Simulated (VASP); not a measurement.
A run of VASP 6.6.1 is set up as follows.

INCAR

```
  ALGO = Normal
  EDIFF = 1E-6
  ENCUT = 500
  GGA = PS
  GGA_COMPAT = F
  ISIF = 2
  ISMEAR = 0
  LASPH = T
  LCHARG = F
  LREAL = F
  LWAVE = F
  NBANDS = 16
  NELM = 120
  PREC = Accurate
  SIGMA = 0.01
```

The input KPOINTS:

```
k-points
0
Gamma
  3 3 2
```

Contents of POSCAR:

```
NaH
1.0
    3.9533072863      0.0000000000      0.0000000000
   -1.9766536431      3.4236645389      0.0000000000
    0.0000000000      0.0000000000      4.8283237758
Na H
2 2
Direct
    0.3333333333      0.6666666667      0.2500000000
    0.6666666667      0.3333333333      0.7500000000
    0.6666666667      0.3333333333      0.2500000000
    0.3333333333      0.6666666667      0.7500000000
```

Potentials or basis: VASP PAW PBE potentials, release 64 (Na_pv, H).

Launch:

```bash
$ cat potpaw_PBE.64/Na_pv/POTCAR potpaw_PBE.64/H/POTCAR > POTCAR
$ mpirun -np 1 vasp_std > vasp.out
```

What does it give for the pressure?

-0.1 GPa.

What does it give for the band gap on the k mesh?

3.09 eV, indirect (least direct gap 4.02 eV).

Caveat: the k points lie up to 0.65 Å⁻¹ apart; the PAW data sets were made with another functional, which shifts forces and pressure a little. A k mesh can miss the band edges.

The PBEsol single point behind this (4 atoms in its input) took 7.1 s (wall time) on one MPI rank of Intel Xeon Platinum 8488C (Sapphire Rapids). The host was shared with other jobs, which can slow a run.
